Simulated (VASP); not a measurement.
Set up this calculation in VASP 6.6.1, as the native input.

- Task: single point
- Functional: LDA
- Potentials or basis: VASP PAW LDA potentials, release 64 (Zr_sv, In_d)
- Cutoff: 520 eV
- k mesh: 12 × 12 × 9
- Occupations: methfessel-paxton, width 0.1 eV
- Spin: collinear spin
- Starting moments: [0.5, 0.0] μB
- Fixed moment: 0.5 μB
- Dipole correction: no
- Further INCAR settings: ALGO = Normal; EDIFF = 1e-07; NBANDS = 24

The structure of ZrIn lies in POSCAR:

```
ZrIn
1.0
    3.1406491600      0.0000000000      0.0000000000
    0.0000000000      3.1406491600      0.0000000000
    0.0000000000      0.0000000000      4.4541007200
Zr In
1 1
Direct
    0.0000000000      0.0000000000      0.0000000000
    0.5000000000      0.5000000000      0.5000000000
```

One way to write it, as run:

INCAR

```
  ALGO = Normal
  EDIFF = 1E-7
  ENCUT = 520
  GGA = CA
  ISIF = 2
  ISMEAR = 1
  ISPIN = 2
  LASPH = T
  LCHARG = F
  LMAXMIX = 4
  LORBIT = 11
  LREAL = F
  LWAVE = F
  MAGMOM = 0.5 0
  NBANDS = 24
  NELM = 150
  NUPDOWN = 0.5
  PREC = Accurate
  SIGMA = 0.1
```

KPOINTS

```
k-points
0
Gamma
  12 12 9
```

Potentials or basis: VASP PAW LDA potentials, release 64 (Zr_sv, In_d).

Command:

```console
$ cat potpaw_LDA.64/Zr_sv/POTCAR potpaw_LDA.64/In_d/POTCAR > POTCAR
$ mpirun -np 1 vasp_std > vasp.out
```

Results of the run:

| Quantity | Value |
| --- | --- |
| Pressure | -5.7 GPa |
| Net moment | 0.50 μB per cell |
| Site moments | Zr +0.28; In +0.03 μB |
| Valence electrons inside the program's atomic spheres | Zr 9.82; In 11.58 |

Caveat: the cell stands under tension; the total moment is fixed, so each spin has its own Fermi level and the state may be an excited one.

It took 2.3 min on 1 thread of Intel(R) Xeon(R) Platinum 8259CL CPU @ 2.50GHz (Skylake/Cascade Lake) (shared host), peak memory 0.31 GiB.
